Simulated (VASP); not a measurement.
A run of VASP 6.6.1 is set up as follows.

The input INCAR:

```
SYSTEM = TiO2
  PREC = Accurate
  ENCUT = 600
  EDIFF = 1E-6
  ISMEAR = 0
  SIGMA = 0.01
  LREAL = .FALSE.
  LASPH = .TRUE.
  NELM = 120
  ALGO = Normal
  ISIF = 2
  LWAVE = .FALSE.
  LCHARG = .TRUE.
  LELF = .TRUE.
  LVHAR = .TRUE.
  NBANDS = 33
  GGA_COMPAT = .FALSE.
```

The input KPOINTS:

```
regular mesh
0
G
  6 6 6
  0 0 0
```

Contents of POSCAR:

```
TiO2
1.0
   -1.8921000000      1.8921000000      4.7858438000
    1.8921000000     -1.8921000000      4.7858438000
    1.8921000000      1.8921000000     -4.7858438000
Ti O
2 4
Direct
    0.0000000000      0.0000000000      0.0000000000
    0.7500000000      0.2500000000      0.5000000000
    0.2065328011      0.2065328011      0.0000000000
    0.9565328011      0.4565328011      0.5000000000
    0.5434671989      0.0434671989      0.5000000000
    0.7934671989      0.7934671989      0.0000000000
```

Potentials or basis: VASP PAW LDA potentials, release 64 (Ti_sv, O).

Command:

```sh
$ cat potpaw_LDA.64/Ti_sv/POTCAR potpaw_LDA.64/O/POTCAR > POTCAR
$ mpirun -np 1 vasp_std > vasp.out
```

(1) Predict the band gap on the k mesh.

(2) What does it give for the pressure?

Results:

(1) 2.09 eV (least direct gap 2.35 eV).

(2) -6.3 GPa.

Caveat: the cell stands under tension.

Cost: the LDA single point behind this (6 atoms in its input) took 2.2 min of wall time on one MPI rank of Intel Xeon (Emerald Rapids). The host was shared with other jobs.
